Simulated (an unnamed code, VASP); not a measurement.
**Cs3LiCd in VASP and in the unnamed code**

Contents of INCAR:

```
SYSTEM = Cs3LiCd
  ALGO = Normal
  EDIFF = 1E-6
  EDIFFG = -0.04
  ENCUT = 600
  GGA = PE
  IBRION = 2
  ISIF = 3
  ISMEAR = 0
  LASPH = .True.
  LCHARG = .False.
  LREAL = .False.
  LWAVE = .False.
  NELM = 60
  NSW = 90
  PREC = Accurate
  SIGMA = 0.1
```

File KPOINTS:

```
k-points
0
Gamma
  4 4 4
  0 0 0
```

File POSCAR:

```
Cs3LiCd
1.0
    5.8638625400      0.0000000000      0.0000000000
    0.0000000000      5.8638625400      0.0000000000
    0.0000000000      0.0000000000      5.8638625400
Cs Li Cd
3 1 1
Direct
    0.0000000000      0.5000000000      0.5000000000
    0.5000000000      0.0000000000      0.5000000000
    0.5000000000      0.5000000000      0.0000000000
    0.5000000000      0.5000000000      0.5000000000
    0.0000000000      0.0000000000      0.0000000000
```

Input for the unnamed code:

```yaml
crystal:
  lattice:
    - [5.86386254, 0.0, 0.0]
    - [0.0, 5.86386254, 0.0]
    - [0.0, 0.0, 5.86386254]
  atoms:
    - { symbol: Cs, position: [0.0, 0.5, 0.5] }
    - { symbol: Cs, position: [0.5, 0.0, 0.5] }
    - { symbol: Cs, position: [0.5, 0.5, 0.0] }
    - { symbol: Li, position: [0.5, 0.5, 0.5] }
    - { symbol: Cd, position: [0.0, 0.0, 0.0] }
basis:
  ecutwfc: 420
kpoints:
  mp_grid: { grid: [4, 4, 4] }
hamiltonian:
  xc: pbe
scf:
  occupations: { method: gaussian, width: 0.1 }
  lower_state_search: "off"
output:
  forces: true
  stress: true
  eigenvalues: true
relax:
  adjacent_minimum: "off"
  f_tol: 0.04
  max_steps: 70
  cell: { stress_tol: 0.4 }
```

Alike in both runs: task relaxation of cell and atoms; functional PBE; k mesh 4 × 4 × 4; occupations gaussian, width 0.1 eV; no spin polarisation.

```csv
,VASP,unnamed code
version,VASP 6.6.1,unnamed code
potentials or method,"VASP PAW PBE potentials, release 64 (Cs_sv, Li_sv, Cd), cutoff 600 eV","scalar-relativistic, plane waves, PAW"
valence electrons in the cell,42,50
```

VASP gave:

* gap on the k mesh at the Fermi level, each at its own relaxed structure (eV): none
* relaxed volume (Å³/atom): 75.05
* relaxed length of the cell vector where the two differ most in proportion (Å): 7.213

Problem. What did the unnamed code give for the same quantities?

Solution. gap on the k mesh at the Fermi level, each at its own relaxed structure (eV): none; relaxed volume (Å³/atom): 87.22; relaxed length of the cell vector where the two differ most in proportion (Å): 7.583.

A gap of «none» marks a metal or a gap that the smearing closes. One of these differences is far larger than is usual between the two programs; its cause wasn't traced. VASP's potentials hold 42 valence electrons a cell and the unnamed code's 50, so a difference there can come from the potentials and not from the codes.

Spin-orbit coupling is off throughout. Noted on VASP's run: the cutoff is under 1.25 times that of the potentials, so the pressure is a little rough; the volume moved by over 15 %.

Time and hardware:

|  | VASP | unnamed code |
| --- | --- | --- |
| wall time | not given | 65 s |
| run on | 1 core | 1 thread |
| processor | Intel Xeon 8259CL | Arm Neoverse V1 |
| launch command | `mpirun -np 1 vasp_std > vasp.out` | `dft run input.yaml --threads 1 --pin off --max-ram 2048MiB --backend cpu --events-out ev --progress --plain --runs-dir out` |

Each time is that of a single run on a shared host, so it is rough. The unnamed code's time covers its whole relaxation, of 10 steps. The unnamed code was a development build.
